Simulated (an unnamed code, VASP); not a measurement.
## Tl in VASP and in the unnamed code

POSCAR

```
Tl
1.0
   -1.9595672367      1.9595672367      1.9595672367
    1.9595672367     -1.9595672367      1.9595672367
    1.9595672367      1.9595672367     -1.9595672367
Tl
1
Direct
    0.0000000000      0.0000000000      0.0000000000
```

The input INCAR.step1:

```
PREC     = Accurate       # precision mode
ENCUT    = 520            # plane-wave cutoff, eV
ISMEAR   = -1             # smearing method
SIGMA    = 0.1            # smearing width, eV
LREAL    = F              # projectors in reciprocal space
LASPH    = T              # aspherical terms in the spheres
NELM     = 80             # most SCF steps
NBANDS   = 12             # bands
GGA      = PE             # functional
ALGO     = Normal         # electronic algorithm
EDIFF    = 1E-4           # SCF threshold, eV
LWAVE    = T              # write WAVECAR
LCHARG   = F              # write CHGCAR
```

INCAR.step2

```
PREC     = Accurate       # precision mode
ENCUT    = 520            # plane-wave cutoff, eV
EDIFF    = 1E-7           # SCF threshold, eV
ISMEAR   = -1             # smearing method
SIGMA    = 0.1            # smearing width, eV
LREAL    = F              # projectors in reciprocal space
LASPH    = T              # aspherical terms in the spheres
NELM     = 80             # most SCF steps
ALGO     = Normal         # electronic algorithm
ISIF     = 2              # what is computed and relaxed
LWAVE    = F              # write WAVECAR
LCHARG   = F              # write CHGCAR
METAGGA  = R2SCAN         # meta-GGA
LMIXTAU  = T            
NBANDS   = 12             # bands
ISTART   = 1
```

The input KPOINTS:

```
regular mesh
0
Gamma
  13 13 13
```

Input for the unnamed code:

```yaml
crystal:
  lattice:
    - [-1.9595672367, 1.9595672367, 1.9595672367]
    - [1.9595672367, -1.9595672367, 1.9595672367]
    - [1.9595672367, 1.9595672367, -1.9595672367]
  atoms:
    - { symbol: Tl, position: [0.0, 0.0, 0.0] }
hamiltonian:
  xc: r2scan
  pseudopotentials:
    kind: paw
    paw:
      Tl: "pseudopotentials/Tl.paw"
basis:
  ecutwfc: 500
  fft_grid_basis: typed
kpoints:
  mp_grid: { grid: [13, 13, 13], shift: [0, 0, 0] }
magnetization:
  spin_polarized: false
scf:
  occupations: { method: fermi_dirac, width: 0.1 }
  lower_state_search: "off"
output:
  stress: true
  write_density: true
  write_potential: true
  elf: true
  volumetric_format: npy
```

Alike in both runs: task single point; functional r2SCAN; k mesh 13 × 13 × 13; occupations fermi-dirac, width 0.1 eV; no spin polarisation.

|  | VASP | unnamed code |
| --- | --- | --- |
| version | VASP 6.6.1 | unnamed code |
| potentials or method | VASP PAW PBE potentials, release 64 (Tl_d) | plane waves (500 eV) with PAW, scalar-relativistic |
| plane-wave cutoff (eV) | 520 | 500 |
| valence electrons in the cell | 13 | 13 |

```csv
,VASP,unnamed code,unnamed code less VASP
pressure (GPa),0.0,0.0,+0.03
```

VASP's potentials were made for PBE, not for r2SCAN.

Neither program's run includes spin-orbit coupling.

How long it took:

|  | VASP | unnamed code |
| --- | --- | --- |
| wall time | not given | 6.3 s |
| run on | 1 core | 1 thread |
| processor | Intel Xeon 8259CL | Intel Xeon Platinum 8259CL (Skylake/Cascade Lake) |
| launch command | `mpirun -np 1 vasp_std > vasp.out` | `dft run input.yaml --threads 1 --pin off --max-ram 3584MiB --backend cpu --events-out ev --progress --plain --runs-dir out` |

Each time is that of a single run on a host shared with other jobs, which can slow it. A run may also have computed things that aren't shown. The unnamed code was a development build. These times show the scale of the cost.
